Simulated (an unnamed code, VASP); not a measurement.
# CsMo4Pb in VASP and in the unnamed code

File INCAR:

```
ALGO = Fast ; EDIFF = 1E-7
EDIFFG = -0.01 ; ENCUT = 600
GGA = PE ; IBRION = 2
ISIF = 3 ; ISMEAR = 0
LASPH = T ; LCHARG = F
LREAL = F ; LWAVE = F
NELM = 80 ; NSW = 100
PREC = Accurate ; SIGMA = 0.1
```

KPOINTS

```
k-points
0
Gamma
  8 8 8
```

Contents of POSCAR:

```
CsMo4Pb
1.0
    0.0000000000      3.9968064574      3.9968064574
    3.9968064574      0.0000000000      3.9968064574
    3.9968064574      3.9968064574      0.0000000000
Cs Mo Pb
1 4 1
Direct
    0.0000000000      0.0000000000      0.0000000000
    0.3750000000      0.8750000000      0.3750000000
    0.3750000000      0.3750000000      0.8750000000
    0.3750000000      0.3750000000      0.3750000000
    0.8750000000      0.3750000000      0.3750000000
    0.7500000000      0.7500000000      0.7500000000
```

Input for the unnamed code:

```yaml
crystal:
  lattice:
    - [0.0, 3.9968064574, 3.9968064574]
    - [3.9968064574, 0.0, 3.9968064574]
    - [3.9968064574, 3.9968064574, 0.0]
  atoms:
    - { symbol: Cs, position: [0.0, 0.0, 0.0] }
    - { symbol: Mo, position: [0.375, 0.875, 0.375] }
    - { symbol: Mo, position: [0.375, 0.375, 0.875] }
    - { symbol: Mo, position: [0.375, 0.375, 0.375] }
    - { symbol: Mo, position: [0.875, 0.375, 0.375] }
    - { symbol: Pb, position: [0.75, 0.75, 0.75] }
basis:
  ecutwfc: 420
kpoints:
  mp_grid: { grid: [8, 8, 8] }
hamiltonian:
  xc: pbe
scf:
  occupations: { method: gaussian, width: 0.1 }
output:
  forces: true
  stress: true
  eigenvalues: true
relax:
  adjacent_minimum: "off"
  f_tol: 0.01
  max_steps: 80
  cell: { stress_tol: 0.05 }
```

Alike in both runs: task relaxation of cell and atoms; functional PBE; k mesh 8 × 8 × 8; occupations gaussian, width 0.1 eV; no spin polarisation.

```csv
,VASP,unnamed code
version,VASP 6.6.1,unnamed code
potentials or method,"VASP PAW PBE potentials, release 64 (Cs_sv, Mo_sv, Pb_d)","scalar-relativistic, plane waves, PAW"
plane-wave cutoff (eV),600,420
valence electrons in the cell,79,79
```

VASP gave:

| Property | Result |
| --- | --- |
| gap on the k mesh at the Fermi level, each at its own relaxed structure (eV) | none |
| relaxed volume (Å³/atom) | 20.78 |
| relaxed length of the cell vector where the two differ most in proportion (Å) | 5.607 |

Estimate the unnamed code's values.

gap on the k mesh at the Fermi level, each at its own relaxed structure (eV): none; relaxed volume (Å³/atom): 20.69; relaxed length of the cell vector where the two differ most in proportion (Å): 5.599.

A gap of «none» marks a metal or a gap that the smearing closes.

Neither program's run includes spin-orbit coupling.

Cost of the runs:

|  | VASP | unnamed code |
| --- | --- | --- |
| wall time | not given | 134 s |
| run on | 1 core | 1 thread |
| processor | AMD EPYC 9R45 (Zen 5) | Arm Neoverse V1 |
| launch command | `mpirun -np 1 vasp_std > vasp.out` | `dft run input.yaml --threads 1 --pin off --max-ram 2560MiB --backend cpu --events-out ev --progress --plain --runs-dir out` |

Each run was timed once on a host shared with other jobs, which can slow it. The unnamed code's time covers its whole relaxation, of 7 steps. The unnamed code was a development build.
